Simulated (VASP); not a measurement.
NaZr3, 8 atoms in the cell. Symmetry: P6_3/mmc, No. 194, hexagonal system. Conventional cell: a = 5.874 Å, b = 5.874 Å, c = 4.715 Å, α = 90.00°, β = 90.00°, γ = 120.00°. Na (site symmetry -6m2) has 12 Zr at 2.90 to 2.94 Å within 3.8 Å. Zr (site symmetry mm2) has 4 Na at 2.90 to 2.94 Å and 8 Zr at 2.91 to 2.94 Å within 3.8 Å. 

* Program: VASP 6.6.1
* Task: relaxation of cell and atoms
* Functional: PBE
* Potentials or basis: VASP PAW PBE potentials, release 64 (Na_pv, Zr_sv)
* Cutoff: 600 eV
* k mesh: 3 × 3 × 4
* Occupations: gaussian, width 0.1 eV
* Spin: no spin polarisation
* Dipole correction: no
* Further INCAR settings: ALGO = Normal; EDIFF = 1e-06; IBRION = 2; EDIFFG = -0.04; NSW = 90; ISIF = 3

Potentials or basis: VASP PAW PBE potentials, release 64 (Na_pv, Zr_sv).

Launch:

```sh
$ cat potpaw_PBE.64/Na_pv/POTCAR potpaw_PBE.64/Zr_sv/POTCAR > POTCAR
$ mpirun -np 1 vasp_std > vasp.out
```

Hardware: 1 thread of AMD EPYC 9R45 96-Core Processor (Zen 5), with other jobs on the host.

Question: Estimate the wall time of this run.

Answer: Run time: 7.1 min on 1 thread of AMD EPYC 9R45 96-Core Processor (Zen 5) (shared host), peak memory 0.3 GiB. Counts: scf iterations 93, k points 9, ion steps 9.
